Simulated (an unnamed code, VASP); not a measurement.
**One calculation of KNb2W2, two programs**

```xyz
5
Lattice="4.2756 0.0000 0.0000 -2.1378 3.7027 0.0000 0.0000 0.0000 7.2057" Properties=species:S:1:pos:R:3 pbc="T T T"
K     0.0000    0.0000    0.0000
Nb    0.0000    2.4685    4.4675
Nb    2.1378    1.2342    2.7382
W     0.0000    2.4685    1.8735
W     2.1378    1.2342    5.3322
```

Change from the starting cell: species swapped into the EuMn2As2 type (P-3m1, No. 164).

Alike in both runs: task relaxation of cell and atoms; functional PBE; k mesh 6 × 6 × 4; occupations gaussian, width 0.1 eV; no spin polarisation.

|  | VASP | unnamed code |
| --- | --- | --- |
| version | VASP 6.6.1 | unnamed code |
| potentials or method | VASP PAW PBE potentials, release 64 (K_sv, Nb_sv, W_sv), cutoff 600 eV | scalar-relativistic, plane waves, PAW |
| valence electrons in the cell | 63 | 63 |

The unnamed code gave:

```
gap on the k mesh at the Fermi level, each at its own relaxed structure (eV) : none
relaxed volume (Å³/atom)                                                     : 28.12
relaxed length of the cell vector where the two differ most in proportion (Å)              : 8.692
```

Estimate VASP's values.

gap on the k mesh at the Fermi level, each at its own relaxed structure (eV): none; relaxed volume (Å³/atom): 28.12; relaxed length of the cell vector where the two differ most in proportion (Å): 8.707.

A gap of «none» marks a metal or a gap that the smearing closes.

Spin-orbit coupling is off throughout. Noted on VASP's run: the volume moved by over 15 %.

Run times:

- unnamed code: 63 s of wall time on 1 thread of an Intel Xeon 6975P-C (Granite Rapids), started by `dft run input.yaml --threads 1 --pin off --max-ram 2560MiB --backend cpu --events-out ev --progress --plain --runs-dir out`.

Each time is that of a single run on a shared host, so it is rough. The unnamed code's time covers its whole relaxation, of 11 steps. The unnamed code was a development build.
